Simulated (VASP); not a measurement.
Write the native input for VASP 6.6.1 that does the following.

* Task: single point
* Functional: PBE
* Potentials or basis: VASP PAW PBE potentials, release 64 (In_d, S)
* Cutoff: 500 eV
* k mesh: 3 × 3 × 5
* Occupations: gaussian, width 0.15 eV
* Spin: no spin polarisation
* Dipole correction: no
* Further INCAR settings: ALGO = Normal; EDIFF = 1e-06; NBANDS = 23

The structure of In2S lies in POSCAR:

```
In2S
1.0
    4.6044352041      0.0000000000      0.0000000000
    0.0000000000      4.6044352041      0.0000000000
    0.0000000000      0.0000000000      3.9839078150
In S
2 1
Direct
    0.0000000000      0.5000000000      0.5000000000
    0.5000000000      0.0000000000      0.5000000000
    0.0000000000      0.0000000000      0.0000000000
```

The cell was built from a structure type or drawn by symmetry, and may not be a known phase.

The input as run:

INCAR

```
SYSTEM = In2S
PREC = Accurate
ENCUT = 500
EDIFF = 1E-6
ISMEAR = 0
SIGMA = 0.15
LREAL = .FALSE.
LASPH = .TRUE.
NELM = 120
ALGO = Normal
ISIF = 2
LWAVE = .FALSE.
LCHARG = .TRUE.
GGA = PE
LELF = .TRUE.
LVHAR = .TRUE.
NBANDS = 23
GGA_COMPAT = .FALSE.
```

KPOINTS

```
regular mesh
0
G
  3 3 5
  0 0 0
```

Potentials or basis: VASP PAW PBE potentials, release 64 (In_d, S).

The run is started by

```bash
$ cat potpaw_PBE.64/In_d/POTCAR potpaw_PBE.64/S/POTCAR > POTCAR
$ mpirun -np 1 vasp_std > vasp.out
```

Results of the run:

```yaml
Pressure: 0.0 GPa
Band_gap_on_the_k_mesh: zero (filled and empty bands overlap)
```

Caveat: the k points lie up to 0.45 Å⁻¹ apart; spin-orbit coupling is left out, which moves the levels of the heavy elements.

Run time: 15 s on 1 thread of Intel(R) Xeon(R) Platinum 8488C (Sapphire Rapids), with other jobs on the host, peak memory 0.19 GiB.
